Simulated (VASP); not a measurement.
A run of VASP 6.6.1 is set up as follows.

The input INCAR:

```
SYSTEM = Co
PREC = Accurate ; ENCUT = 520
EDIFF = 1E-6 ; ISMEAR = 0
SIGMA = 0.05 ; LREAL = .False.
LASPH = .True. ; NELM = 60
ALGO = Normal ; ISIF = 2
LWAVE = .False. ; LCHARG = .True.
GGA = PE ; LELF = .True.
LVHAR = .True. ; NBANDS = 16
```

File KPOINTS:

```
Automatic mesh
0
Gamma
  20 20 12
  0 0 0
```

Contents of POSCAR:

```
Co
1.0
    2.4375031213      0.0000000000      0.0000000000
   -1.2187515607      2.1109396249      0.0000000000
    0.0000000000      0.0000000000      3.9322931221
Co
2
Direct
    0.3333333333      0.6666666667      0.2500000000
    0.6666666667      0.3333333333      0.7500000000
```

Potentials or basis: VASP PAW PBE potentials, release 64 (Co).

Launch:

```console
$ cat potpaw_PBE.64/Co/POTCAR > POTCAR
$ mpirun -np 1 vasp_std > vasp.out
```

Problem. What does it give for the band gap on the k mesh?

Solution. Zero (bands 9 and 10 overlap by 1.59 eV).

Problem. Predict the pressure.

Solution. 4.7 GPa.

Caveat: the cell stands under pressure; the run has no spin polarisation. Spin polarisation is off, so any magnetic state and its effect on volume and gap are missing.

Run time: the PBE single point behind this (2 atoms in its input) took 2 min of wall time on one MPI rank of Intel Xeon 8259CL. The host was shared with other jobs, which can slow a run.
